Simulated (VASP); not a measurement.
# SnGeTe2: single point with PBE

The system is SnGeTe2.

```
Sn Ge Te
1.0
     4.53562    0.00106    0.07891
    -0.00109    4.36514   -0.00087
     0.22728    0.00216   12.63050
Sn Ge Te
2 2 4
Cartesian
  2.3712 2.1847 3.2408
  2.4838 2.1837 9.5554
  0.2143 -0.0003 0.1569
  0.3259 0.0018 6.4725
  -0.0128 0.0007 3.0054
  0.0995 0.0011 9.3208
  2.0786 2.1826 -0.0101
  2.1904 2.1847 6.3058
```

```json
{"Program": "VASP 6.6.1", "Task": "single point", "Functional": "PBE", "Potentials or basis": "VASP PAW PBE potentials, release 64 (Sn_d, Ge_d, Te)", "Cutoff": "520 eV", "k mesh": "6 × 6 × 2", "Occupations": "gaussian, width 0.2 eV", "Spin": "no spin polarisation", "Dipole correction": "no", "Further INCAR settings": "ALGO = Normal; EDIFF = 1e-06; NBANDS = 50"}
```

The pressure is 0.0 GPa. The largest force is 0.029 eV/Å and the band gap on the k mesh is 0.17 eV.

Forces on the atoms (eV/Å):
```
Sn   0.001 -0.001 -0.003
Sn   0.001  0.001 -0.002
Ge  -0.009  0.000 -0.019
Ge  -0.007 -0.001 -0.020
Te  -0.007  0.001  0.028
Te  -0.007  0.000  0.028
Te   0.014  0.000 -0.005
Te   0.014  0.000 -0.007
```

Stress tensor (GPa, compression positive):
```
 0.02  0.00  0.01
 0.00 -0.01  0.00
 0.01  0.00  0.11
```

Levels at points of the mesh, in eV from the valence-band top:
```tsv
k point	band 37	band 38	band 39	band 40	band 41	band 42	band 43	band 44
(0.00, 0.00, 0.00)	-1.84	-1.78	-1.78	-1.46	1.83	1.89	2.18	2.48
(0.50, 0.00, 0.00)	-0.97	-0.71	-0.53	-0.09	0.41	0.63	0.85	0.91
(0.00, 0.50, 0.00)	-1.35	-0.67	-0.66	0.00	0.17	0.62	0.63	0.70
(0.50, 0.50, 0.00)	-3.30	-3.13	-1.09	-0.57	1.10	1.21	2.14	2.31
(0.00, 0.00, 0.50)	-2.06	-2.06	-0.90	-0.90	1.49	1.50	2.03	2.03
(0.50, 0.00, 0.50)	-0.82	-0.82	-0.33	-0.33	0.86	0.86	0.96	0.96
(0.00, 0.50, 0.50)	-1.14	-1.14	-0.45	-0.45	0.54	0.54	0.80	0.80
(0.50, 0.50, 0.50)	-2.34	-2.34	-2.24	-2.24	2.43	2.44	2.82	2.83
```

It took 6.8 min on 1 thread of Intel(R) Xeon(R) Processor (Emerald Rapids) (shared host), peak memory 0.6 GiB.

Caveat: spin-orbit coupling is left out, which moves the levels of the heavy elements. A k mesh can miss the band edges.
